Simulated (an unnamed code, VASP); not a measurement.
One calculation of LaB6, two programs

```
La B
1.0
     4.15700    0.00000    0.00000
     0.00000    4.15700    0.00000
     0.00000    0.00000    4.15700
La B
1 6
Direct
  0.00000 0.00000 0.00000
  0.50000 0.50000 0.80250
  0.50000 0.50000 0.19750
  0.50000 0.80250 0.50000
  0.80250 0.50000 0.50000
  0.50000 0.19750 0.50000
  0.19750 0.50000 0.50000
```

Alike in both runs: task single point; functional PBEsol; k mesh 7 × 7 × 7; occupations fermi-dirac, width 0.05 eV; no spin polarisation.

|  | VASP | unnamed code |
| --- | --- | --- |
| version | VASP 6.6.1 | unnamed code |
| potentials or method | VASP PAW PBE potentials, release 64 (La, B) | unnamed-code PAW |
| plane-wave cutoff (eV) | 520 | 420 |
| valence electrons in the cell | 29 | 29 |

|  | VASP | unnamed code | unnamed code less VASP |
| --- | --- | --- | --- |
| gap on the k mesh at the Fermi level (eV) | none | none | - |
| pressure (GPa) | -3.6 | -3.7 | -0.12 |
| rms of the force components (eV/Å) | 0.317 | 0.329 | +0.0112 |

VASP's potentials were made for PBE, not for PBEsol. Atom by atom the forces differ by 0.011 eV/Å (rms over components). A gap of «none» marks a metal or a gap that the smearing closes. With one functional, cell and mesh, what is left measures potentials, basis and numerics.

Neither program's run includes spin-orbit coupling.

How long it took:

|  | VASP | unnamed code |
| --- | --- | --- |
| wall time | not given | 1.4 s |
| run on | 1 core | 4 threads |
| processor | Intel Xeon Platinum 8259CL (Skylake/Cascade Lake) | AMD EPYC 7R43 (Zen 3) |
| launch command | `mpirun -np 1 vasp_std > vasp.out` | `dft run input.yaml --threads 4 --pin off --max-ram 11264MiB --backend cpu --events-out ev --progress --plain --runs-dir out` |

Each run was timed once on a host shared with other jobs, which can slow it. A time includes anything else that the run computed. The unnamed code was a development build. These times show the scale of the cost.
